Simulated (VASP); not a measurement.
# SiO2 in VASP: further runs, part 2 of 2

VASP 6.6.1. Earlier steps stand in the parts before.

**4. Single point, PBE**

This run uses another cell than the first one, of 17.84 Å³/atom.

INCAR reads:

```
SYSTEM = SiO2
ALGO = Normal
EDIFF = 1E-7
ENCUT = 520
GGA = PE
ISIF = 2
ISMEAR = 0
LASPH = .True.
LCHARG = .False.
LREAL = .False.
LWAVE = .False.
NBANDS = 44
NELM = 80
PREC = Accurate
SIGMA = 0.02
```

KPOINTS reads:

```
k-points
0
Gamma
  6 6 6
  0 0 0
```

POSCAR reads:

```
SiO2
1.0
   -4.5052549891      4.5052549891      2.6365112338
    4.5052549891     -4.5052549891      2.6365112338
    4.5052549891      4.5052549891     -2.6365112338
Si O
4 8
Direct
    0.1769304079      0.1769304079      0.3538608158
    0.8230695921      0.1769304079      0.0000000000
    0.1769304079      0.8230695921      0.0000000000
    0.8230695921      0.8230695921      0.6461391842
    0.5000000000      0.5000000000      0.5000000000
    0.0000000000      0.5000000000      0.0000000000
    0.5000000000      0.0000000000      0.0000000000
    0.0000000000      0.0000000000      0.5000000000
    0.0000000000      0.2094528970      0.2094528970
    0.7905471030      0.0000000000      0.7905471030
    0.2094528970      0.0000000000      0.2094528970
    0.0000000000      0.7905471030      0.7905471030
```

Run with:

```console
cat potpaw_PBE.64/Si/POTCAR potpaw_PBE.64/O/POTCAR > POTCAR
mpirun -np 1 vasp_std > vasp.out
```

It took 14 min on 1 thread of Intel Xeon 8259CL, shared host; peak memory 0.5 GiB.

The run converged. Its results:

```
Free energy            : -94.8622 eV
Pressure               : 0.0 GPa
Largest force          : 0.023 eV/Å
Band gap on the k mesh : 5.36 eV
```

Forces in eV/Å, atoms in the order of the input:
```
Si   0.016  0.016  0.000
Si   0.016 -0.016  0.000
Si  -0.016  0.016  0.000
Si  -0.016 -0.016  0.000
O    0.000  0.000  0.000
O    0.000  0.000  0.000
O    0.000  0.000  0.000
O    0.000  0.000  0.000
O   -0.012  0.000  0.000
O    0.000  0.012  0.000
O    0.000 -0.012  0.000
O    0.012  0.000  0.000
```

Levels at points of the mesh, in eV from the valence-band top:
```csv
k point,band 29,band 30,band 31,band 32,band 33,band 34,band 35,band 36
"(0.00, 0.00, 0.00)",-0.82,-0.65,-0.01,0.00,5.36,8.25,8.40,8.61
"(0.50, 0.00, 0.00)",-1.07,-0.74,-0.57,-0.25,7.50,7.69,8.59,8.69
"(0.50, 0.50, 0.00)",-0.44,-0.38,-0.37,-0.24,6.49,6.89,8.48,8.75
"(0.50, 0.50, 0.50)",-0.98,-0.19,0.00,0.00,7.44,7.44,7.56,8.02
```

**5. Single point, PBE**

This run uses another cell than the first one, of 17.98 Å³/atom.

INCAR reads:

```
PREC = Accurate ; ENCUT = 520
EDIFF = 1E-7 ; ISMEAR = 0
SIGMA = 0.02 ; LREAL = False
LASPH = True ; NELM = 60
ALGO = Normal ; ISIF = 2
LWAVE = False ; LCHARG = True
GGA = PE ; LELF = True
LVHAR = True ; NBANDS = 44
```

KPOINTS reads:

```
Automatic mesh
0
Gamma
  6 6 6
```

POSCAR reads:

```
SiO2
1.0
   -4.5195693875      4.5195693875      2.6403325108
    4.5195693875     -4.5195693875      2.6403325108
    4.5195693875      4.5195693875     -2.6403325108
Si O
4 8
Direct
    0.1768248779      0.1768248779      0.3536497559
    0.8231751221      0.1768248779      0.0000000000
    0.1768248779      0.8231751221      0.0000000000
    0.8231751221      0.8231751221      0.6463502441
    0.5000000000      0.5000000000      0.5000000000
    0.0000000000      0.5000000000      0.0000000000
    0.5000000000      0.0000000000      0.0000000000
    0.0000000000      0.0000000000      0.5000000000
    0.0000000000      0.2088701148      0.2088701148
    0.7911298852      0.0000000000      0.7911298852
    0.2088701148      0.0000000000      0.2088701148
    0.0000000000      0.7911298852      0.7911298852
```

Run with:

```console
cat potpaw_PBE.64/Si/POTCAR potpaw_PBE.64/O/POTCAR > POTCAR
mpirun -np 1 vasp_std > vasp.out
```

Wall time 15 min (1 thread of Intel Xeon 8259CL, shared host); peak memory 0.5 GiB.

The run converged. Its results:

- Free energy: -94.8589 eV
- Pressure: -1.0 GPa
- Largest force: 0.027 eV/Å
- Band gap on the k mesh: 5.33 eV (least direct gap 5.33 eV)

Forces on the atoms (eV/Å):
```
Si   0.019  0.019  0.000
Si   0.019 -0.019  0.000
Si  -0.019  0.019  0.000
Si  -0.019 -0.019  0.000
O    0.000  0.000  0.000
O    0.000  0.000  0.000
O    0.000  0.000  0.000
O    0.000  0.000  0.000
O   -0.012  0.000  0.000
O    0.000  0.012  0.000
O    0.000 -0.012  0.000
O    0.012  0.000  0.000
```

Levels at points of the mesh, in eV from the valence-band top:
```
           k point  band 30  band 31  band 32  band 33  band 34  band 35
(0.00, 0.00, 0.00)    -0.64    -0.01    -0.01     5.33     8.20     8.35
(0.50, 0.00, 0.00)    -0.74    -0.57    -0.24     7.46     7.68     8.56
(0.50, 0.50, 0.00)    -0.37    -0.36    -0.23     6.47     6.85     8.43
(0.50, 0.50, 0.50)    -0.17     0.00     0.00     7.37     7.37     7.56
```

**6. Single point, PBE (shear of c along a, cell held: +1.0 %, then relaxed in part)**

INCAR reads:

```
SYSTEM = SiO2
PREC = Accurate
ENCUT = 520
EDIFF = 1E-6
ISMEAR = 0
SIGMA = 0.02
LREAL = .FALSE.
LASPH = .TRUE.
NELM = 100
ALGO = Normal
ISIF = 2
LWAVE = .FALSE.
LCHARG = .FALSE.
GGA = PE
NBANDS = 44
```

KPOINTS reads:

```
Automatic mesh
0
G
  6 6 6
  0 0 0
```

POSCAR reads:

```
SiO2
1.0
   -4.5052549898      4.5052549898      2.6365112355
    4.5052549898     -4.5052549898      2.6365112355
    4.4636258436      4.5468841360     -2.6121495264
Si O
4 8
Direct
    0.1758113246      0.1790130839      0.3538195283
    0.8246744055      0.1784918112      0.0031936570
    0.1753255945      0.8215081888     -0.0031936570
    0.8241886754      0.8209869161      0.6461804717
    0.5000000000      0.5000000000      0.5000000000
    0.0000000000      0.5000000000      0.0000000000
    0.5000000000      0.0000000000      0.0000000000
    0.0000000000      0.0000000000      0.5000000000
    0.0004343725      0.2165185622      0.2160746719
    0.7968345131     -0.0004923775      0.7973236011
    0.2031654869      0.0004923775      0.2026763989
   -0.0004343725      0.7834814378      0.7839253281
```

Potentials or basis: VASP PAW PBE potentials, release 64 (Si, O).

Run with:

```console
cat potpaw_PBE.64/Si/POTCAR potpaw_PBE.64/O/POTCAR > POTCAR
mpirun -np 1 vasp_std > vasp.out
```

Run time: 35 min. Hardware: 1 thread of Oxide Virtual Turin-like, shared host; peak memory 0.82 GiB.

The run converged. Its results:

| Quantity | Value |
| --- | --- |
| Free energy | -94.8616 eV |
| Pressure | -0.1 GPa |
| Largest force | 0.032 eV/Å |
| Band gap on the k mesh | 5.35 eV |

Forces in eV/Å, atoms in the order of the input:
```
Si   0.023  0.022  0.005
Si   0.023 -0.022  0.000
Si  -0.023  0.022  0.000
Si  -0.023 -0.022 -0.005
O    0.000  0.000  0.000
O    0.000  0.000  0.000
O    0.000  0.000  0.000
O    0.000  0.000  0.000
O   -0.013  0.001 -0.001
O    0.001  0.011  0.001
O   -0.001 -0.011 -0.001
O    0.013 -0.001  0.001
```

Stress tensor (GPa, compression positive):
```
-0.04  0.00 -0.13
 0.00 -0.10 -0.13
-0.13 -0.13 -0.10
```

Levels at points of the mesh, in eV from the valence-band top:
```tsv
k point	band 28	band 29	band 30	band 31	band 32	band 33	band 34	band 35	band 36	band 37
(0.00, 0.00, 0.00)	-1.29	-0.83	-0.65	-0.02	0.00	5.35	8.24	8.40	8.60	9.09
(0.50, 0.00, 0.00)	-1.12	-1.07	-0.75	-0.55	-0.25	7.50	7.68	8.58	8.68	9.20
(0.00, 0.50, 0.00)	-1.09	-1.06	-0.77	-0.58	-0.26	7.51	7.68	8.59	8.65	9.11
(0.50, 0.50, 0.00)	-0.73	-0.44	-0.39	-0.37	-0.24	6.49	6.88	8.47	8.74	9.24
(0.00, 0.00, 0.50)	-0.73	-0.44	-0.39	-0.37	-0.24	6.49	6.88	8.47	8.74	9.24
(0.50, 0.00, 0.50)	-1.09	-1.07	-0.75	-0.59	-0.27	7.50	7.69	8.58	8.69	9.10
(0.00, 0.50, 0.50)	-1.12	-1.08	-0.73	-0.56	-0.26	7.49	7.69	8.57	8.72	9.19
(0.50, 0.50, 0.50)	-0.98	-0.98	-0.20	-0.01	0.00	7.42	7.43	7.56	8.02	8.55
```

Caveat: the cell differs from its parent crystal (shear of c along a, cell held: +1.0 %, then relaxed in part).

**7. Summary**

```csv
task,cell,cutoff (eV),gap on the mesh (eV),pressure (GPa),largest force (eV/Å)
relaxation of cell and atoms,"relaxed to 4 GPa from a = 6.824 Å, angles 98.4, 98.4, 135.0°, 12 atoms, atomic positions A",600,5.43,4.0,-
single point,"a = 6.875 Å, angles 98.4, 98.4, 135.0°, 12 atoms, atomic positions A",520,5.38,1.0,0.03
single point,"a = 6.895 Å, angles 98.4, 98.4, 135.0°, 12 atoms, atomic positions A",520,5.36,0.0,0.02
single point,"a = 6.916 Å, angles 98.4, 98.4, 135.1°, 12 atoms, atomic positions B",520,5.33,-1.0,0.03
single point,"a = 6.895, b = 6.895, c = 6.886 Å, angles 98.8, 97.9, 135.0°, 12 atoms, atomic positions C",520,5.35,-0.1,0.03
```

Alike in all rows: level PBE; potentials or basis VASP PAW PBE potentials, release 64 (Si, O); no spin polarisation; k mesh 6 × 6 × 6; smearing gaussian 0.02 eV.

Caveats: the cell is relaxed towards a set pressure, so the run minimises the enthalpy, not the energy (at least some runs).

Total energies depend on the potentials used, so only differences within one code and one set of settings carry meaning.
